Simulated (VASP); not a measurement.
AlSi2N: single point with PBE

Crystal: AlSi2N.

```xyz
4
Lattice="1.7231 0.9949 5.9273 -1.7231 0.9949 5.9273 0.0000 -1.9897 5.9273" Properties=species:S:1:pos:R:3 pbc="T T T"
Al    0.0000    0.0000   17.5256
Si    0.0000    0.0000    2.2143
Si    0.0000    0.0000    9.2224
N     0.0000    0.0000   11.0470
```

```yaml
Program: VASP 6.6.1
Task: single point
Functional: PBE
Potentials_or_basis: VASP PAW PBE potentials, release 64 (Al, Si, N)
Cutoff: 600 eV
k_mesh: 6 × 6 × 6
Occupations: gaussian, width 0.1 eV
Spin: no spin polarisation
Dipole_correction: no
Further_INCAR_settings: ALGO = Normal; EDIFF = 1e-06; NBANDS = 16
```

The pressure is 0.2 GPa, the largest force is 0.429 eV/Å and the band gap on the k mesh is zero (bands 8 and 9 overlap by 1.41 eV).

Forces in eV/Å, atoms in the order of the input:
```
Al   0.000  0.000  0.009
Si   0.000  0.000  0.378
Si   0.000  0.000 -0.429
N    0.000  0.000  0.042
```

Stress tensor (GPa, compression positive):
```
 0.85  0.00  0.00
 0.00  0.85  0.00
 0.00  0.00 -1.12
```

Levels at points of the mesh, in eV from the Fermi level:
```tsv
k point	band 5	band 6	band 7	band 8	band 9	band 10	band 11	band 12
(0.00, 0.00, 0.00)	-4.32	-2.58	-1.10	0.68	0.68	3.87	3.87	4.13
(0.50, 0.00, 0.00)	-5.84	-5.07	-3.88	-1.55	0.85	1.68	2.68	4.55
(0.50, 0.50, 0.00)	-5.12	-5.08	-2.15	-1.30	-0.73	1.28	2.20	4.31
(0.50, 0.50, 0.50)	-4.32	-4.32	0.59	0.59	0.92	2.57	3.98	3.98
```

It took 100 s on 1 thread of Intel Xeon 8481C, with other jobs on the host, peak memory 0.34 GiB.
